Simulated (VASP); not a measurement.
# TaBi (Fm-3m) in VASP: single point with PBE

Aim: the single point of TaBi with PBE.

All numbers are computed with VASP 6.6.1; they aren't measurements. Logs are shortened: lines on timing, memory, paths and dates and some standing lists are left out, and cuts for length are marked.

## (1) The cell of the first run

Symmetry: Fm-3m, No. 225, cubic system. The conventional cell has a = 5.889 Å, b = 5.889 Å, c = 5.889 Å, α = 90.00°, β = 90.00°, γ = 90.00°. Within 3.9 Å of Bi (site symmetry m-3m) lie 6 Ta at 2.94 Å. Within 3.9 Å of Ta (site symmetry m-3m) lie 6 Bi at 2.94 Å.

## (2) Single point, PBE

POSCAR

```
TaBi
1.0
    0.0000000000      2.9443640000      2.9443640000
    2.9443640000      0.0000000000      2.9443640000
    2.9443640000      2.9443640000      0.0000000000
Bi Ta
1 1
Direct
    0.0000000000      0.0000000000      0.0000000000
    0.5000000000      0.5000000000      0.5000000000
```

INCAR.step1

```
SYSTEM = TaBi
ALGO = Normal
EDIFF = 1E-6
ENCUT = 400
GGA = PE
GGA_COMPAT = .False.
ISIF = 2
ISMEAR = -1
LASPH = .True.
LCHARG = .True.
LMAXMIX = 4
LORBIT = 11
LREAL = .False.
LWAVE = .False.
NBANDS = 20
NEDOS = 2001
NELM = 120
PREC = Accurate
SIGMA = 0.0166
```

KPOINTS.step1

```
k-points
0
Gamma
  10 10 10
  0 0 0
```

INCAR.step2

```
SYSTEM = TaBi
ALGO = Normal
EDIFF = 1E-6
ENCUT = 400
GGA = PE
GGA_COMPAT = .False.
ICHARG = 11
ISIF = 2
ISMEAR = -5
LASPH = .True.
LCHARG = .False.
LMAXMIX = 4
LORBIT = 11
LREAL = .False.
LWAVE = .False.
NBANDS = 20
NEDOS = 2001
NELM = 120
PREC = Accurate
SIGMA = 0.0166
```

KPOINTS.step2

```
k-points
0
Gamma
  15 15 15
  0 0 0
```

Potentials or basis: VASP PAW PBE potentials, release 64 (Bi_d, Ta_pv).

Run with:

```console
$ cat potpaw_PBE.64/Bi_d/POTCAR potpaw_PBE.64/Ta_pv/POTCAR > POTCAR
$ cp INCAR.step1 INCAR
$ cp KPOINTS.step1 KPOINTS
$ mpirun -np 1 vasp_std > vasp.out
$ cp INCAR.step2 INCAR
$ cp KPOINTS.step2 KPOINTS
$ mpirun -np 1 vasp_std > vasp.out
```

OUTCAR:

```text
SYSTEM = TaBi
   EDIFF = 1E-6
   ENCUT = 400
   GGA = PE
   ICHARG = 11
   ISIF = 2
   ISMEAR = -5
   LASPH = .True.
   LORBIT = 11
   LREAL = .False.
   NELM = 120
   PREC = Accurate

 ion  position               nearest neighbor table
   1  0.000  0.000  0.000-   2 2.94   2 2.94   2 2.94   2 2.94   2 2.94   2 2.94
   2  0.500  0.500  0.500-   1 2.94   1 2.94   1 2.94   1 2.94   1 2.94   1 2.94

  LATTYP: Found a face centered cubic cell.
 ALAT       =     5.8887280000

  Lattice vectors:

 A1 = (   0.0000000000,   2.9443640000,   2.9443640000)
 A2 = (   2.9443640000,   0.0000000000,   2.9443640000)
 A3 = (   2.9443640000,   2.9443640000,   0.0000000000)

Analysis of symmetry for initial positions (statically):
=====================================================================
 Subroutine PRICEL returns:
 Original cell was already a primitive cell.

 Routine SETGRP: Setting up the symmetry group for a
 face centered cubic supercell.

 Subroutine GETGRP returns: Found 48 space group operations
 (whereof 48 operations were pure point group operations)
 out of a pool of 48 trial point group operations.

The static configuration has the point symmetry O_h .

Analysis of symmetry for dynamics (positions and initial velocities):
=====================================================================
 Subroutine PRICEL returns:
 Original cell was already a primitive cell.

 Routine SETGRP: Setting up the symmetry group for a
 face centered cubic supercell.

 Subroutine GETGRP returns: Found 48 space group operations
 (whereof 48 operations were pure point group operations)
 out of a pool of 48 trial point group operations.

The dynamic configuration has the point symmetry O_h .

 Subroutine INISYM returns: Found 48 space group operations
 (whereof 48 operations are pure point group operations),
 and found     1 'primitive' translations

----------------------------------------------------------------------------------------

                                     Primitive cell

  volume of cell :      51.0510

  direct lattice vectors                    reciprocal lattice vectors
     0.000000000  2.944364000  2.944364000    -0.169815960  0.169815960  0.169815960
     2.944364000  0.000000000  2.944364000     0.169815960 -0.169815960  0.169815960
     2.944364000  2.944364000  0.000000000     0.169815960  0.169815960 -0.169815960

  length of vectors
     4.163959501  4.163959501  4.163959501     0.294129871  0.294129871  0.294129871

  position of ions in fractional coordinates (direct lattice)
     0.000000000  0.000000000  0.000000000
     0.500000000  0.500000000  0.500000000

  ion indices of the primitive-cell ions
   primitive index   ion index
                 1           1
                 2           2

----------------------------------------------------------------------------------------

 KPOINTS: k-points

Automatic generation of k-mesh.
 Grid dimensions read from file:
 generate k-points for:   15   15   15

 Generating k-lattice:

  Cartesian coordinates                     Fractional coordinates (reciprocal lattice)
    -0.011321064  0.011321064  0.011321064     0.066666667  0.000000000  0.000000000
     0.011321064 -0.011321064  0.011321064     0.000000000  0.066666667  0.000000000
     0.011321064  0.011321064 -0.011321064     0.000000000  0.000000000  0.066666667

  Length of vectors
     0.019608658  0.019608658  0.019608658

  Shift w.r.t. Gamma in fractional coordinates (k-lattice)
     0.000000000  0.000000000  0.000000000

 TETIRR: Found    484 inequivalent tetrahedra from    20250

 Subroutine IBZKPT returns following result:
 ===========================================

 Found    120 irreducible k-points:

 Following reciprocal coordinates:
            Coordinates               Weight
  0.000000  0.000000  0.000000      1.000000
  0.066667  0.000000  0.000000      8.000000
  0.133333  0.000000  0.000000      8.000000
  0.200000  0.000000  0.000000      8.000000
  0.266667  0.000000  0.000000      8.000000
  0.333333  0.000000  0.000000      8.000000
[... 16 lines left out ...]
  0.133333  0.133333  0.000000      6.000000
  0.200000  0.133333  0.000000     24.000000
 [... further k-points ...]
   k-points           NKPTS =    120   k-points in BZ     NKDIM =    120   number of bands    NBANDS=     20
   number of dos      NEDOS =   2001   number of ions     NIONS =      2
   total plane-waves  NPLWV =  21952
   dimension x,y,z NGX =    28 NGY =   28 NGZ =   28
   dimension x,y,z NGXF=    56 NGYF=   56 NGZF=   56
   ions per type =               1   1
   NGX,Y,Z   is equivalent  to a cutoff of  11.18, 11.18, 11.18 a.u.
   NGXF,Y,Z  is equivalent  to a cutoff of  22.36, 22.36, 22.36 a.u.
 SYSTEM =  TaBi
   PREC   = accura    normal or accurate (medium, high low for compatibility)
   ISTART =      0    job   : 0-new  1-cont  2-samecut
   ICHARG =     11    charge: 1-file 2-atom 10-const
   ISPIN  =      1    spin polarized calculation?
   LNONCOLLINEAR =      F non collinear calculations
   LSORBIT =      F    spin-orbit coupling
   LASPH  =      T    aspherical Exc in radial PAW
   ENCUT  =  400.0 eV  29.40 Ry    5.42 a.u.   6.79  6.79  6.79*2*pi/ulx,y,z
   NELM   =    120;   NELMIN=  2; NELMDL=  0     # of ELM steps
   EDIFF  = 0.1E-05   stopping-criterion for ELM
   LREAL  =      F    real-space projection
   EDIFFG = 0.1E-04   stopping-criterion for IOM
   NSW    =      0    number of steps for IOM
   IBRION =     -1    ionic relax: 0-MD 1-quasi-New 2-CG
   NFREE  =      0    steps in history (QN), initial steepest desc. (CG)
   ISIF   =      2    stress and relaxation
   ISYM   =      2    0-nonsym 1-usesym 2-fastsym
   POTIM  = 0.5000    time-step for ionic-motion
   TEBEG  =    0.0;   TEEND  =   0.0 temperature during run
   PSTRESS=    0.0 pullay stress
   NELECT =      26.0000    total number of electrons
   NUPDOWN=      -1.0000    fix difference up-down
   EMIN   =  10.00;   EMAX   =-10.00  energy-range for DOS
   EFERMI =   0.00;   METHOD = LEGACY
   ISMEAR =    -5;   SIGMA  =   0.02  broadening in eV -4-tet -1-fermi 0-gaus
   EFERMI_NEDOS =   21; number of points for ismear=-14 and -15
   IALGO  =     38    algorithm
   IMIX   =      4    mixing-type and parameters
     AMIX     =   0.40;   BMIX     =  1.00
     AMIX_MAG =   1.60;   BMIX_MAG =  1.00
  volume/ion in A,a.u.               =      25.53       172.25
  Fermi-wavevector in a.u.,A,eV,Ry     =   1.307368  2.470567 23.255221  1.709211
  Thomas-Fermi vector in A             =   2.438107
   LORBIT       =     11    0 simple, 1 ext, 2 COOP (PROOUT), +10 PAW based schemes
   GGA     = PE    functional components
   LHFCALC =     F    Hartree Fock is set to
   AEXX    =    0.0000 exact exchange contribution
   IVDW    =     0    specifies the selected vdW correction
   LEPSILON=     F    determine dielectric tensor
   LRPA    =     F    only Hartree local field effects (RPA)
 non-spin polarized calculation
 Fermi weights with tetrahedron method with Bloechl corrections
  energy-cutoff  :      400.00
  volume of cell :       51.05
 maximum number of plane-waves:       944

 number of electron      25.9999997 magnetization

 Free energy of the ion-electron system (eV)
  ---------------------------------------------------
  ext. energy  EPLUGINS =         0.00000000
  ---------------------------------------------------
  free energy    TOTEN  =       -13.46077452 eV

  energy without entropy =      -13.46077452  energy(sigma->0) =      -13.46077452

 E-fermi :   7.2971     XC(G=0): -10.9822

 val. band max:        7.3717421197   @ k =  -0.3333   0.4667   0.2000
 cond. band min:       7.2210849900   @ k =   0.1333   0.0000   0.0000
 fundamental gap:     -0.1506571297
 Fermi energy:         7.2971415546

 k-point     1 :       0.0000    0.0000    0.0000
  band No.  band energies     occupation
      1     -28.2365      2.00000
      2     -28.2365      2.00000
      3     -28.2365      2.00000
      4     -15.7290      2.00000
      5     -15.7290      2.00000
      6     -15.6450      2.00000
[... 12 lines left out ...]
     19      13.3739      0.00000
     20      17.0525      0.00000

 k-point     2 :       0.0667    0.0000    0.0000
  band No.  band energies     occupation
      1     -28.2379      2.00000
      2     -28.2369      2.00000
      3     -28.2369      2.00000
      4     -15.7273      2.00000
      5     -15.7273      2.00000
      6     -15.6445      2.00000
[... 12 lines left out ...]
     19      13.4874      0.00000
     20      16.5149      0.00000

 k-point     3 :       0.1333    0.0000    0.0000
  band No.  band energies     occupation
      1     -28.2418      2.00000
      2     -28.2380      2.00000
      3     -28.2380      2.00000
      4     -15.7225      2.00000
      5     -15.7225      2.00000
      6     -15.6430      2.00000
[... 12 lines left out ...]
     19      13.7454      0.00000
     20      15.6824      0.00000

 k-point     4 :       0.2000    0.0000    0.0000
  band No.  band energies     occupation
      1     -28.2476      2.00000
      2     -28.2396      2.00000
      3     -28.2396      2.00000
      4     -15.7155      2.00000
      5     -15.7155      2.00000
      6     -15.6408      2.00000
[... 429 lines left out ...]
 k-point    23 :       0.1333    0.1333    0.0000
  band No.  band energies     occupation
      1     -28.2433      2.00000
      2     -28.2384      2.00000
      3     -28.2384      2.00000
      4     -15.7261      2.00000
      5     -15.7171      2.00000
      6     -15.6474      2.00000
[... 12 lines left out ...]
     19      13.9519      0.00000
     20      14.7265      0.00000

 k-point    24 :       0.2000    0.1333    0.0000
  band No.  band energies     occupation
      1     -28.2471      2.00000
      2     -28.2396      2.00000
      3     -28.2395      2.00000
      4     -15.7233      2.00000
      5     -15.7122      2.00000
      6     -15.6476      2.00000
[... 12 lines left out ...]
     19      13.8458      0.00000
     20      14.2511      0.00000

 [... further k-points ...]

------------------------ aborting loop because EDIFF is reached ----------------------------------------

  FORCE on cell =-STRESS in cart. coord.  units (eV):
  Direction    XX          YY          ZZ          XY          YZ          ZX
  --------------------------------------------------------------------------------------
  -------------------------------------------------------------------------------------
  Total       -1.0509297     -1.0509297     -1.0509297      0.0000000      0.0000000      0.0000000
  in kB      -32.9822099    -32.9822099    -32.9822099      0.0000000      0.0000000      0.0000000
  external PRESSURE =     -32.9822099 kB  Pullay stress =       0.0000000 kB

 VOLUME and BASIS-vectors are now :
 -----------------------------------------------------------------------------
  energy-cutoff  :      400.00
  volume of cell :       51.05
      direct lattice vectors                 reciprocal lattice vectors
     0.000000000  2.944364000  2.944364000    -0.169815960  0.169815960  0.169815960
     2.944364000  0.000000000  2.944364000     0.169815960 -0.169815960  0.169815960
     2.944364000  2.944364000  0.000000000     0.169815960  0.169815960 -0.169815960

 POSITION                                       TOTAL-FORCE (eV/Angst)
 -----------------------------------------------------------------------------------
      0.00000      0.00000      0.00000        -0.000000      0.000000      0.000000
      2.94436      2.94436      2.94436         0.000000     -0.000000     -0.000000
 -----------------------------------------------------------------------------------
    total drift:                                0.000000      0.000000      0.000000

  FREE ENERGIE OF THE ION-ELECTRON SYSTEM (eV)
  ---------------------------------------------------
  free  energy   TOTEN  =       -13.4607745204 eV

  energy  without entropy=      -13.4607745204  energy(sigma->0) =      -13.46077452

 total charge

# of ion       s       p       d       tot
------------------------------------------
    1        1.417   1.667   9.948  13.031
    2        0.282   6.054   2.323   8.659
--------------------------------------------------
tot          1.699   7.721  12.271  21.691
```

It took 2 min on 1 thread of Intel Xeon 8481C, shared host; peak memory 0.21 GiB.

Results:

| Quantity | Value |
| --- | --- |
| Valence electrons inside the program's atomic spheres | Bi 13.03; Ta 8.66 |

Caveat: spin-orbit coupling is left out, which moves the levels of the heavy elements.
